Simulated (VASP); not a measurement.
# MgC2 (P-3m1) in VASP: relaxation of cell and atoms with PBE

Aim: the relaxation of cell and atoms of MgC2 with PBE.

All numbers are computed with VASP 6.6.1; they aren't measurements. Logs are shortened: lines on timing, memory, paths and dates and some standing lists are left out, and cuts for length are marked.

## 1. The cell of the first run

It takes space group P-3m1 (No. 164, trigonal). The conventional cell has a = 2.654 Å, b = 2.654 Å, c = 4.106 Å, α = 90.00°, β = 90.00°, γ = 120.00°. Within 3.1 Å of Mg (site symmetry -3m) lie 12 C at 2.36 to 2.77 Å and 6 Mg at 2.65 Å. C (site symmetry 3m) has 3 C at 1.61 Å within 2.1 Å.

## 2. Relaxation of cell and atoms, PBE

INCAR reads:

```
SYSTEM = MgC2
  ALGO = Normal
  EDIFF = 1E-7
  EDIFFG = -0.03
  ENCUT = 600
  GGA = PE
  GGA_COMPAT = .False.
  IBRION = 2
  ISIF = 3
  ISMEAR = 0
  LASPH = .True.
  LCHARG = .False.
  LREAL = .False.
  LWAVE = .False.
  NELM = 120
  NELMIN = 4
  NSW = 80
  PREC = Accurate
  SIGMA = 0.01
```

KPOINTS reads:

```
k-points
0
Gamma
  7 7 4
  0 0 0
```

POSCAR reads:

```
MgC2
1.0
    2.6539089162      0.0000000000      0.0000000000
   -1.3269544581      2.2983525408      0.0000000000
    0.0000000000      0.0000000000      4.1055220917
Mg C
1 2
Direct
    0.0000000000      0.0000000000      0.0000000000
    0.3333333333      0.6666666667      0.4384858694
    0.6666666667      0.3333333333      0.5615141306
```

Potentials or basis: VASP PAW PBE potentials, release 64 (Mg, C).

Launch:

```sh
> cat potpaw_PBE.64/Mg/POTCAR potpaw_PBE.64/C/POTCAR > POTCAR
> mpirun -np 1 vasp_std > vasp.out
```

OUTCAR:

```text
SYSTEM = MgC2
   EDIFF = 1E-7
   EDIFFG = -0.03
   ENCUT = 600
   GGA = PE
   IBRION = 2
   ISIF = 3
   ISMEAR = 0
   LASPH = .True.
   LREAL = .False.
   NELM = 120
   NELMIN = 4
   NSW = 80
   PREC = Accurate

 ion  position               nearest neighbor table
   1  0.000  0.000  0.000-   2 2.36   3 2.36   3 2.36   2 2.36   3 2.36   2 2.36   3 2.77   2 2.77
                             3 2.77   2 2.77   3 2.77   2 2.77
   2  0.333  0.667  0.438-   3 1.61   3 1.61   3 1.61   1 2.36   1 2.36   1 2.36   1 2.77   1 2.77
                             1 2.77
   3  0.667  0.333  0.562-   2 1.61   2 1.61   2 1.61   1 2.36   1 2.36   1 2.36   1 2.77   1 2.77
                             1 2.77

  LATTYP: Found a hexagonal cell.
 ALAT       =     2.6539089162
 C/A-ratio  =     1.5469717392

  Lattice vectors:

 A1 = (   2.6539089162,   0.0000000000,   0.0000000000)
 A2 = (  -1.3269544581,   2.2983525408,   0.0000000000)
 A3 = (   0.0000000000,   0.0000000000,   4.1055220917)

Analysis of symmetry for initial positions (statically):
=====================================================================
 Subroutine PRICEL returns:
 Original cell was already a primitive cell.

 Routine SETGRP: Setting up the symmetry group for a
 hexagonal supercell.

 Subroutine GETGRP returns: Found 12 space group operations
 (whereof 12 operations were pure point group operations)
 out of a pool of 24 trial point group operations.

The static configuration has the point symmetry D_3d.

Analysis of symmetry for dynamics (positions and initial velocities):
=====================================================================
 Subroutine PRICEL returns:
 Original cell was already a primitive cell.

 Routine SETGRP: Setting up the symmetry group for a
 hexagonal supercell.

 Subroutine GETGRP returns: Found 12 space group operations
 (whereof 12 operations were pure point group operations)
 out of a pool of 24 trial point group operations.

The dynamic configuration has the point symmetry D_3d.

 Subroutine INISYM returns: Found 12 space group operations
 (whereof 12 operations are pure point group operations),
 and found     1 'primitive' translations

[... 162 lines left out ...]
  energy-cutoff  :      600.00
  volume of cell :       25.04
      direct lattice vectors                 reciprocal lattice vectors
     2.653908916  0.000000000  0.000000000     0.376802683  0.217547130  0.000000000
    -1.326954458  2.298352541  0.000000000     0.000000000  0.435094261  0.000000000
     0.000000000  0.000000000  4.105522092     0.000000000  0.000000000  0.243574380

 POSITION                                       TOTAL-FORCE (eV/Angst)
 -----------------------------------------------------------------------------------
      0.00000      0.00000      0.00000        -0.000000      0.000000      0.000000
     -0.00000      1.53224      1.80021         0.000000     -0.000000     -0.013894
      1.32695      0.76612      2.30531        -0.000000      0.000000      0.013894
 -----------------------------------------------------------------------------------
    total drift:                                0.000000     -0.000000      0.000000

  FREE ENERGIE OF THE ION-ELECTRON SYSTEM (eV)
  ---------------------------------------------------
  free  energy   TOTEN  =       -18.0811040962 eV

  energy  without entropy=      -18.0811040962  energy(sigma->0) =      -18.08110410

--------------------------------------- Ionic step        2  -------------------------------------------

 number of electron       9.9999999 magnetization

 Free energy of the ion-electron system (eV)
  ---------------------------------------------------
  ext. energy  EPLUGINS =         0.00000000
  ---------------------------------------------------
  free energy    TOTEN  =       -18.08125956 eV

  energy without entropy =      -18.08125956  energy(sigma->0) =      -18.08125956

 E-fermi :   9.4199     XC(G=0): -11.7132

 val. band max:        9.3557486283   @ k =   0.0000   0.0000   0.5000
 cond. band min:       9.6275340432   @ k =   0.4286   0.0000   0.0000
 fundamental gap:      0.2717854149
 Fermi energy:         9.4198837569

 k-point     1 :       0.0000    0.0000    0.0000
  band No.  band energies     occupation
      1     -10.8093      2.00000
      2      -0.4197      2.00000
      3       2.9801      2.00000
      4       5.5753      2.00000
      5       5.5753      2.00000
      6      13.4306      0.00000
      7      13.4306      0.00000
      8      14.6692      0.00000
      9      15.0613      0.00000
[... 265 lines left out ...]
 k-point    24 :       0.4286    0.0000    0.5000
  band No.  band energies     occupation
      1      -6.7633      2.00000
      2      -3.3506      2.00000
      3       1.4867      2.00000
      4       2.7865      2.00000
      5       5.4313      2.00000
      6      12.0973      0.00000
      7      13.3011      0.00000
      8      13.8943      0.00000
      9      16.7048      0.00000

 [... further k-points ...]

------------------------ aborting loop because EDIFF is reached ----------------------------------------

  FORCE on cell =-STRESS in cart. coord.  units (eV):
  Direction    XX          YY          ZZ          XY          YZ          ZX
  --------------------------------------------------------------------------------------
  -------------------------------------------------------------------------------------
  Total        0.0107472      0.0107472     -0.0391482      0.0000000      0.0000000      0.0000000
  in kB        0.6886340      0.6886340     -2.5084456      0.0000000      0.0000000      0.0000000
  external PRESSURE =      -0.3770592 kB  Pullay stress =       0.0000000 kB

 VOLUME and BASIS-vectors are now :
 -----------------------------------------------------------------------------
  energy-cutoff  :      600.00
  volume of cell :       25.00
      direct lattice vectors                 reciprocal lattice vectors
     2.654264448 -0.000000000  0.000000000     0.376752211  0.217517991  0.000000000
    -1.327132224  2.298660441 -0.000000000     0.000000000  0.435035981  0.000000000
    -0.000000000  0.000000000  4.098251814    -0.000000000  0.000000000  0.244006480

 POSITION                                       TOTAL-FORCE (eV/Angst)
 -----------------------------------------------------------------------------------
      2.65426     -0.00000      0.00000         0.000000      0.000000      0.000000
     -0.00000      1.53244      1.79636         0.000000     -0.000000     -0.016295
      1.32713      0.76622      2.30190        -0.000000      0.000000      0.016295
 -----------------------------------------------------------------------------------
    total drift:                                0.000000      0.000000     -0.000000

  FREE ENERGIE OF THE ION-ELECTRON SYSTEM (eV)
  ---------------------------------------------------
  free  energy   TOTEN  =       -18.0812595574 eV

  energy  without entropy=      -18.0812595574  energy(sigma->0) =      -18.08125956

 reached required accuracy - stopping structural energy minimisation
```

OSZICAR:

```text
N       E                     dE             d eps       ncg     rms          rms(c)
DAV:   1     0.213905944198E+02    0.21391E+02   -0.58718E+03   536   0.111E+03
DAV:   2    -0.179250965840E+02   -0.39316E+02   -0.37086E+02   725   0.153E+02
DAV:   3    -0.190899718432E+02   -0.11649E+01   -0.11632E+01   612   0.293E+01
[... 13 lines left out ...]
DAV:   2    -0.180812868583E+02    0.13133E-03   -0.46189E-04   641   0.152E-01    0.289E-02
DAV:   3    -0.180812619231E+02    0.24935E-04   -0.99601E-05   678   0.674E-02    0.110E-02
DAV:   4    -0.180812596892E+02    0.22339E-05   -0.76937E-06   579   0.198E-02    0.251E-03
DAV:   5    -0.180812595401E+02    0.14914E-06   -0.71562E-07   620   0.612E-03    0.712E-04
DAV:   6    -0.180812595574E+02   -0.17373E-07   -0.35470E-08   274   0.182E-03
   2 F= -.18081260E+02 E0= -.18081260E+02  d E =-.155461E-03
```

CONTCAR:

```text
MgC2
   1.00000000000000
     2.6542644482849580   -0.0000000000000000    0.0000000000000000
    -1.3271322241424790    2.2986604406174505   -0.0000000000000000
    -0.0000000000000000    0.0000000000000000    4.0982518136797275
  Mg              C
     1     2
Direct
     1.0000000000000000    0.0000000000000000    0.0000000000000000
     0.3333333332999970    0.6666666667000030    0.4383226074095483
     0.6666666667000030    0.3333333332999970    0.5616773925904517

  0.00000000E+00  0.00000000E+00  0.00000000E+00
  0.00000000E+00  0.00000000E+00  0.00000000E+00
  0.00000000E+00  0.00000000E+00  0.00000000E+00
```

It took 12 s on 1 thread of Intel Xeon 8481C, shared host; peak memory 0.16 GiB.

Results:

```
Free energy                           : -18.0813 eV
Relaxed volume                        : 8.33 Å³/atom
Relaxed cell                          : a = 2.654 Å, b = 2.654 Å, c = 4.098 Å, α = 90.00°, β = 90.00°, γ = 120.00°
Space group after relaxing (to 0.1 Å) : P-3m1 (No. 164)
Energy gained by relaxing             : 0.1 meV/atom
Ionic steps                           : 2
Pressure after relaxing               : 0.0 GPa
Largest force after relaxing          : 0.016 eV/Å
Band gap on the k mesh                : 0.27 eV (least direct gap 0.65 eV)
```

Forces in eV/Å, atoms in the order of the input:
```
Mg   0.000  0.000  0.000
C    0.000  0.000 -0.016
C    0.000  0.000  0.016
```

Step by step:
| step | energy change (eV) | largest force (eV/Å) | pressure (GPa) | volume (Å³) |
| --- | --- | --- | --- | --- |
| 1 | 0.0000 | 0.0139 | -0.20 | 25.04 |
| 2 | -0.0002 | 0.0163 | -0.04 | 25.00 |

Final structure:
```xyz
3
Lattice="2.6543 0.0000 0.0000 -1.3271 2.2987 0.0000 0.0000 0.0000 4.0983" Properties=species:S:1:pos:R:3 pbc="T T T"
Mg    2.6543    0.0000    0.0000
C     0.0000    1.5324    1.7964
C     1.3271    0.7662    2.3019
```

A k mesh can miss the band edges.
